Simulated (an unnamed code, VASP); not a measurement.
InB2As3: VASP beside the unnamed code

```xyz
6
Lattice="4.7896 0.0000 0.0000 0.0000 4.7896 0.0000 0.0000 0.0000 5.6905" Properties=species:S:1:pos:R:3 pbc="T T T"
In    0.0000    0.0000    2.8453
B     2.3948    2.3948    2.0139
B     2.3948    2.3948    3.6766
As    0.0000    0.0000    4.6985
As    0.0000    0.0000    0.9920
As    2.3948    2.3948    0.0000
```

Alike in both runs: task relaxation of cell and atoms; functional PBE; k mesh 4 × 4 × 4; occupations gaussian, width 0.1 eV; no spin polarisation.

```csv
,VASP,unnamed code
version,VASP 6.6.1,unnamed code
potentials or method,"VASP PAW PBE potentials, release 64 (In_d, B, As), cutoff 600 eV","scalar-relativistic, plane waves, PAW"
valence electrons in the cell,34,64
```

```csv
,VASP,unnamed code,unnamed code less VASP
"gap on the k mesh at the Fermi level, each at its own relaxed structure (eV)",none,none,-
relaxed volume (Å³/atom),17.03,16.99,-0.044
relaxed cell length with the largest relative difference (Å),3.412,3.408,-0.0039
```

A gap of «none» marks a metal or a gap that the smearing closes. VASP's potentials hold 34 valence electrons a cell and the unnamed code's 64, so a difference there can come from the potentials and not from the codes.

Noted on VASP's run: the volume moved by over 15 %.

Run times:

|  | VASP | unnamed code |
| --- | --- | --- |
| wall time | not given | 145 s |
| run on | 1 core | 1 thread |
| processor | Intel Xeon 6975P-C (Granite Rapids) | Intel Xeon Platinum 8259CL (Skylake/Cascade Lake) |
| launch command | `mpirun -np 1 vasp_std > vasp.out` | `dft run input.yaml --threads 1 --pin off --max-ram 2560MiB --backend cpu --events-out ev --progress --plain --runs-dir out` |

Each time is that of a single run on a host shared with other jobs, which can slow it. The unnamed code's time covers its whole relaxation, of 24 steps. The unnamed code was a development build. These times show the scale of the cost.
